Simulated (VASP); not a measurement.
# TaTl3Ag3 in VASP: notebook

TaTl3Ag3 is run at these levels: PBE; tasks: single point.

Program: VASP 6.6.1. These are calculated values, not measurements. Logs are shortened: lines on timing, memory, paths and dates and some standing lists are left out, and cuts for length are marked.

## 1. The cell of the first run

The typed cell holds 7 atoms: a = 6.374 Å, b = 6.374 Å, c = 6.374 Å, α = 54.83°, β = 54.83°, γ = 54.83°.

The cell was generated, and may not be a known phase.

## 2. Single point, PBE

INCAR reads:

```
SYSTEM = TaTl3Ag3
PREC = Accurate
ENCUT = 500
EDIFF = 1E-6
ISMEAR = 0
SIGMA = 0.2
LREAL = .False.
LASPH = .True.
NELM = 120
ALGO = Normal
ISIF = 2
LWAVE = .False.
LCHARG = .True.
GGA = PE
LELF = .True.
LVHAR = .True.
NBANDS = 50
GGA_COMPAT = .False.
```

KPOINTS reads:

```
regular mesh
0
Gamma
  3 3 3
  0 0 0
```

POSCAR reads:

```
TaTl3Ag3
1.0
    2.9347574092      1.6943829802      5.3988104443
   -2.9347574092      1.6943829802      5.3988104443
    0.0000000000     -3.3887659604      5.3988104443
Ta Tl Ag
1 3 3
Direct
    0.0000000000      0.0000000000      0.0000000000
    0.1762097181      0.1762097181      0.1762097181
    0.8237902819      0.8237902819      0.8237902819
    0.5000000000      0.5000000000      0.5000000000
    0.4997879425      0.5002120575      0.0000000000
    0.0000000000      0.4997879425      0.5002120575
    0.5002120575      0.0000000000      0.4997879425
```

Potentials or basis: VASP PAW PBE potentials, release 64 (Ta_pv, Tl_d, Ag).

On the command line:

```console
$ cat potpaw_PBE.64/Ta_pv/POTCAR potpaw_PBE.64/Tl_d/POTCAR potpaw_PBE.64/Ag/POTCAR > POTCAR
$ mpirun -np 1 vasp_std > vasp.out
```

OUTCAR:

```text
SYSTEM = TaTl3Ag3
   PREC = Accurate
   ENCUT = 500
   EDIFF = 1E-6
   ISMEAR = 0
   LREAL = .False.
   LASPH = .True.
   NELM = 120
   ISIF = 2
   GGA = PE

 ion  position               nearest neighbor table
   1  0.000  0.000  0.000-   2 2.85   3 2.85   6 2.93   7 2.93   5 2.93   7 2.94   6 2.94   5 2.94

   2  0.176  0.176  0.176-   1 2.85   5 3.06   6 3.06   7 3.06   4 3.39   4 3.39   4 3.39   3 3.40
                             3 3.40   3 3.40
   3  0.824  0.824  0.824-   1 2.85   5 3.06   7 3.06   6 3.06   4 3.39   4 3.39   4 3.39   2 3.40
                             2 3.40   2 3.40
   4  0.500  0.500  0.500-   5 3.19   5 3.19   7 3.19   6 3.19   7 3.19   6 3.19   3 3.39   2 3.39
                             3 3.39   2 3.39   3 3.39   2 3.39
   5  0.500  0.500  0.000-   1 2.93   6 2.93   7 2.93   6 2.93   7 2.93   1 2.94   2 3.06   3 3.06
                             4 3.19   4 3.19
   6  0.000  0.500  0.500-   1 2.93   5 2.93   5 2.93   7 2.93   7 2.93   1 2.94   2 3.06   3 3.06
                             4 3.19   4 3.19
   7  0.500  0.000  0.500-   1 2.93   5 2.93   5 2.93   6 2.93   6 2.93   1 2.94   3 3.06   2 3.06
                             4 3.19   4 3.19

  LATTYP: Found a trigonal (rhomboedric) cell.
 ALAT       =     6.3742363423
 COS(alpha) =     0.5760466348

  Lattice vectors:

 A1 = (   2.9347574092,   1.6943829802,   5.3988104443)
 A2 = (  -2.9347574092,   1.6943829802,   5.3988104443)
 A3 = (   0.0000000000,  -3.3887659604,   5.3988104443)

Analysis of symmetry for initial positions (statically):
=====================================================================
 Subroutine PRICEL returns:
 Original cell was already a primitive cell.

 Routine SETGRP: Setting up the symmetry group for a
 trigonal (rhombohedral) supercell.

 Subroutine GETGRP returns: Found  6 space group operations
 (whereof  6 operations were pure point group operations)
 out of a pool of 12 trial point group operations.

The static configuration has the point symmetry D_3 .

Analysis of symmetry for dynamics (positions and initial velocities):
=====================================================================
 Subroutine PRICEL returns:
 Original cell was already a primitive cell.

 Routine SETGRP: Setting up the symmetry group for a
 trigonal (rhombohedral) supercell.

 Subroutine GETGRP returns: Found  6 space group operations
 (whereof  6 operations were pure point group operations)
 out of a pool of 12 trial point group operations.

The dynamic configuration has the point symmetry D_3 .

 Subroutine INISYM returns: Found  6 space group operations
 (whereof  6 operations are pure point group operations),
 and found     1 'primitive' translations

----------------------------------------------------------------------------------------

                                     Primitive cell

  volume of cell :     161.0768

  direct lattice vectors                    reciprocal lattice vectors
     2.934757409  1.694382980  5.398810444     0.170371833  0.098364224  0.061741996
    -2.934757409  1.694382980  5.398810444    -0.170371833  0.098364224  0.061741996
     0.000000000 -3.388765960  5.398810444     0.000000000 -0.196728448  0.061741996

  length of vectors
     6.374236342  6.374236342  6.374236342     0.206189612  0.206189612  0.206189612

  position of ions in fractional coordinates (direct lattice)
     0.000000000  0.000000000  0.000000000
     0.176209718  0.176209718  0.176209718
     0.823790282  0.823790282  0.823790282
     0.500000000  0.500000000  0.500000000
     0.499787942  0.500212058  1.000000000
     1.000000000  0.499787942  0.500212058
     0.500212058  0.000000000  0.499787942

  ion indices of the primitive-cell ions
   primitive index   ion index
                 1           1
                 2           2
                 3           3
                 4           4
                 5           5
                 6           6
                 7           7

----------------------------------------------------------------------------------------

 KPOINTS: regular mesh

Automatic generation of k-mesh.
 Grid dimensions read from file:
 generate k-points for:    3    3    3

 Generating k-lattice:

  Cartesian coordinates                     Fractional coordinates (reciprocal lattice)
     0.056790611  0.032788075  0.020580665     0.333333333  0.000000000 -0.000000000
    -0.056790611  0.032788075  0.020580665     0.000000000  0.333333333 -0.000000000
     0.000000000 -0.065576149  0.020580665    -0.000000000 -0.000000000  0.333333333

  Length of vectors
     0.068729871  0.068729871  0.068729871

  Shift w.r.t. Gamma in fractional coordinates (k-lattice)
     0.000000000  0.000000000  0.000000000

 Subroutine IBZKPT returns following result:
 ===========================================

 Found      6 irreducible k-points:

 Following reciprocal coordinates:
            Coordinates               Weight
  0.000000  0.000000  0.000000      1.000000
  0.333333  0.000000  0.000000      6.000000
  0.333333  0.333333  0.000000      6.000000
 -0.333333  0.333333  0.000000      6.000000
  0.333333  0.333333  0.333333      2.000000
 -0.333333  0.333333  0.333333      6.000000
   k-points           NKPTS =      6   k-points in BZ     NKDIM =      6   number of bands    NBANDS=     50
   number of dos      NEDOS =    301   number of ions     NIONS =      7
   total plane-waves  NPLWV = 110592
   dimension x,y,z NGX =    48 NGY =   48 NGZ =   48
   dimension x,y,z NGXF=    96 NGYF=   96 NGZF=   96
   ions per type =               1   3   3
   NGX,Y,Z   is equivalent  to a cutoff of  12.52, 12.52, 12.52 a.u.
   NGXF,Y,Z  is equivalent  to a cutoff of  25.04, 25.04, 25.04 a.u.
 SYSTEM =  TaTl3Ag3
   PREC   = accura    normal or accurate (medium, high low for compatibility)
   ISTART =      0    job   : 0-new  1-cont  2-samecut
   ICHARG =      2    charge: 1-file 2-atom 10-const
   ISPIN  =      1    spin polarized calculation?
   LNONCOLLINEAR =      F non collinear calculations
   LSORBIT =      F    spin-orbit coupling
   LASPH  =      T    aspherical Exc in radial PAW
   ENCUT  =  500.0 eV  36.75 Ry    6.06 a.u.  11.62 11.62 11.62*2*pi/ulx,y,z
   NELM   =    120;   NELMIN=  2; NELMDL= -5     # of ELM steps
   EDIFF  = 0.1E-05   stopping-criterion for ELM
   LREAL  =      F    real-space projection
   EDIFFG = 0.1E-04   stopping-criterion for IOM
   NSW    =      0    number of steps for IOM
   IBRION =     -1    ionic relax: 0-MD 1-quasi-New 2-CG
   NFREE  =      0    steps in history (QN), initial steepest desc. (CG)
   ISIF   =      2    stress and relaxation
   ISYM   =      2    0-nonsym 1-usesym 2-fastsym
   POTIM  = 0.5000    time-step for ionic-motion
   TEBEG  =    0.0;   TEEND  =   0.0 temperature during run
   PSTRESS=    0.0 pullay stress
   NELECT =      83.0000    total number of electrons
   NUPDOWN=      -1.0000    fix difference up-down
   EMIN   =  10.00;   EMAX   =-10.00  energy-range for DOS
   EFERMI =   0.00;   METHOD = LEGACY
   ISMEAR =     0;   SIGMA  =   0.20  broadening in eV -4-tet -1-fermi 0-gaus
   EFERMI_NEDOS =   21; number of points for ismear=-14 and -15
   IALGO  =     38    algorithm
   IMIX   =      4    mixing-type and parameters
     AMIX     =   0.40;   BMIX     =  1.00
     AMIX_MAG =   1.60;   BMIX_MAG =  1.00
  volume/ion in A,a.u.               =      23.01       155.29
  Fermi-wavevector in a.u.,A,eV,Ry     =   1.312471  2.480211 23.437137  1.722581
  Thomas-Fermi vector in A             =   2.442861
   LORBIT       =      0    0 simple, 1 ext, 2 COOP (PROOUT), +10 PAW based schemes
   GGA     = PE    functional components
   LHFCALC =     F    Hartree Fock is set to
   AEXX    =    0.0000 exact exchange contribution
   IVDW    =     0    specifies the selected vdW correction
   LEPSILON=     F    determine dielectric tensor
   LRPA    =     F    only Hartree local field effects (RPA)
 non-spin polarized calculation
 Gauss-broadening in eV      SIGMA  =   0.20
  energy-cutoff  :      500.00
  volume of cell :      161.08
 maximum number of plane-waves:      4135
 NGX is ok and might be reduce to    48

 number of electron      83.0000005 magnetization

 Free energy of the ion-electron system (eV)
  ---------------------------------------------------
  ext. energy  EPLUGINS =         0.00000000
  ---------------------------------------------------
  free energy    TOTEN  =       -23.11099849 eV

  energy without entropy =      -22.97597501  energy(sigma->0) =      -23.04348675

 E-fermi :   6.8534     XC(G=0): -10.9920

 val. band max:        6.7324117751   @ k =  -0.3333   0.3333   0.0000
 cond. band min:       6.9157545348   @ k =   0.3333   0.0000   0.0000
 fundamental gap:      0.1833427598
 Fermi energy:         6.8533773860

 k-point     1 :       0.0000    0.0000    0.0000
  band No.  band energies     occupation
      1     -28.3558      2.00000
      2     -28.3063      2.00000
      3     -28.3063      2.00000
      4      -5.0333      2.00000
      5      -4.8179      2.00000
      6      -4.8179      2.00000
[... 42 lines left out ...]
     49       9.2481      0.00000
     50       9.2481      0.00000

 k-point     2 :       0.3333    0.0000    0.0000
  band No.  band energies     occupation
      1     -28.3558      2.00000
      2     -28.3084      2.00000
      3     -28.3070      2.00000
      4      -4.9818      2.00000
      5      -4.9545      2.00000
      6      -4.8687      2.00000
[... 42 lines left out ...]
     49      10.2414      0.00000
     50      10.8595      0.00000

 k-point     3 :       0.3333    0.3333    0.0000
  band No.  band energies     occupation
      1     -28.3559      2.00000
      2     -28.3084      2.00000
      3     -28.3070      2.00000
      4      -4.9905      2.00000
      5      -4.9200      2.00000
      6      -4.8708      2.00000
[... 42 lines left out ...]
     49      10.2555      0.00000
     50      11.0085      0.00000

 k-point     4 :      -0.3333    0.3333    0.0000
  band No.  band energies     occupation
      1     -28.3559      2.00000
      2     -28.3084      2.00000
      3     -28.3084      2.00000
      4      -5.0055      2.00000
      5      -4.9950      2.00000
      6      -4.9790      2.00000
[... 42 lines left out ...]
     49      11.3931      0.00000
     50      11.8234      0.00000

 k-point     5 :       0.3333    0.3333    0.3333
  band No.  band energies     occupation
      1     -28.3558      2.00000
      2     -28.3063      2.00000
      3     -28.3063      2.00000
      4      -4.9795      2.00000
      5      -4.8068      2.00000
      6      -4.8068      2.00000
[... 42 lines left out ...]
     49       9.6302      0.00000
     50      10.4379      0.00000

 k-point     6 :      -0.3333    0.3333    0.3333
  band No.  band energies     occupation
      1     -28.3559      2.00000
      2     -28.3084      2.00000
      3     -28.3070      2.00000
      4      -4.9847      2.00000
      5      -4.8994      2.00000
      6      -4.8619      2.00000
[... 42 lines left out ...]
     49      10.0588      0.00000
     50      11.2674      0.00000

------------------------ aborting loop because EDIFF is reached ----------------------------------------

  FORCE on cell =-STRESS in cart. coord.  units (eV):
  Direction    XX          YY          ZZ          XY          YZ          ZX
  --------------------------------------------------------------------------------------
  -------------------------------------------------------------------------------------
  Total       -0.1115284     -0.1115284     -0.0598330      0.0000000      0.0000000     -0.0000000
  in kB       -1.1093355     -1.1093355     -0.5951389      0.0000000      0.0000000     -0.0000000
  external PRESSURE =      -0.9379366 kB  Pullay stress =       0.0000000 kB

 VOLUME and BASIS-vectors are now :
 -----------------------------------------------------------------------------
  energy-cutoff  :      500.00
  volume of cell :      161.08
      direct lattice vectors                 reciprocal lattice vectors
     2.934757409  1.694382980  5.398810444     0.170371833  0.098364224  0.061741996
    -2.934757409  1.694382980  5.398810444    -0.170371833  0.098364224  0.061741996
     0.000000000 -3.388765960  5.398810444     0.000000000 -0.196728448  0.061741996

 POSITION                                       TOTAL-FORCE (eV/Angst)
 -----------------------------------------------------------------------------------
      0.00000      0.00000      0.00000         0.000000     -0.000000     -0.000000
      0.00000      0.00000      2.85397         0.000000     -0.000000     -0.017572
      0.00000      0.00000     13.34246         0.000000     -0.000000      0.017572
      0.00000      0.00000      8.09822         0.000000     -0.000000     -0.000000
     -0.00124      1.69438      5.39881         0.003163     -0.000000      0.000000
     -1.46676     -0.84827      5.39881        -0.001581      0.002739     -0.000000
      1.46800     -0.84611      5.39881        -0.001581     -0.002739     -0.000000
 -----------------------------------------------------------------------------------
    total drift:                               -0.000000      0.000000      0.000000

  FREE ENERGIE OF THE ION-ELECTRON SYSTEM (eV)
  ---------------------------------------------------
  free  energy   TOTEN  =       -23.1109984919 eV

  energy  without entropy=      -22.9759750052  energy(sigma->0) =      -23.04348675
```

Run time: 70 s. Hardware: 1 thread of Intel Xeon (Emerald Rapids), shared host; peak memory 0.35 GiB.

Results:

* Free energy: -23.1110 eV
* Pressure: -0.1 GPa
* Largest force: 0.018 eV/Å
* Band gap on the k mesh: zero (an odd number of electrons rules out a gap without spin polarisation)

Forces on the atoms (eV/Å):
```
Ta   0.000  0.000  0.000
Tl   0.000  0.000 -0.018
Tl   0.000  0.000  0.018
Tl   0.000  0.000  0.000
Ag   0.003  0.000  0.000
Ag  -0.002  0.003  0.000
Ag  -0.002 -0.003  0.000
```

Caveat: the k points lie up to 0.43 Å⁻¹ apart, too coarse for converged energies and pressures of a metal; spin-orbit coupling is left out, which moves the levels of the heavy elements.

## 3. Single point, PBE

This run uses another cell than the first one, of 24.10 Å³/atom.

INCAR reads:

```
ALGO = Normal
EDIFF = 1E-6
ENCUT = 500
GGA = PE
GGA_COMPAT = F
ISIF = 2
ISMEAR = 0
LASPH = T
LCHARG = F
LREAL = F
LWAVE = F
NBANDS = 50
NELM = 120
PREC = Accurate
SIGMA = 0.2
```

KPOINTS reads:

```
k-points
0
Gamma
  3 3 3
```

POSCAR reads:

```
TaTl3Ag3
1.0
    3.0220119899      1.7447594343      5.3336140597
   -3.0220119899      1.7447594343      5.3336140597
    0.0000000000     -3.4895188733      5.3336140581
Ta Tl Ag
1 3 3
Direct
    0.0000000000      0.0000000000      0.0000000000
    0.5000000000      0.5000000000      0.0000000000
    0.0000000000      0.5000000000      0.5000000000
    0.5000000000      0.0000000000      0.5000000000
    0.1705997844      0.1705997844      0.1705997844
    0.8294002156      0.8294002156      0.8294002156
    0.5000000000      0.5000000000      0.5000000000
```

Potentials or basis: VASP PAW PBE potentials, release 64 (Ta_pv, Tl_d, Ag).

On the command line:

```console
$ cat potpaw_PBE.64/Ta_pv/POTCAR potpaw_PBE.64/Tl_d/POTCAR potpaw_PBE.64/Ag/POTCAR > POTCAR
$ mpirun -np 1 vasp_std > vasp.out
```

It took 65 s on 1 thread of Intel Xeon (Emerald Rapids), shared host; peak memory 0.34 GiB.

The run converged. Its results:

```
Free energy            : -21.9393 eV
Pressure               : 0.1 GPa
Largest force          : 0.032 eV/Å
Band gap on the k mesh : zero (an odd number of electrons rules out a gap without spin polarisation)
```

Forces on the atoms (eV/Å):
```
Ta   0.000  0.000  0.000
Tl   0.000  0.000  0.000
Tl   0.000  0.000  0.000
Tl   0.000  0.000  0.000
Ag   0.000  0.000 -0.032
Ag   0.000  0.000  0.032
Ag   0.000  0.000  0.000
```

Stress tensor (GPa, compression positive):
```
-0.18  0.00  0.00
 0.00 -0.18  0.00
 0.00  0.00  0.52
```

Levels at points of the mesh, in eV from the Fermi level:
```
           k point  band 37  band 38  band 39  band 40  band 41  band 42  band 43  band 44  band 45  band 46
(0.00, 0.00, 0.00)    -2.82    -2.57    -2.09    -1.05    -1.05     0.10     0.10     0.73     1.43     1.45
```

Caveat: the k points lie up to 0.42 Å⁻¹ apart, too coarse for converged energies and pressures of a metal; spin-orbit coupling is left out, which moves the levels of the heavy elements.

The gap in the log of VASP goes by the Fermi energy; the results here count the filled bands.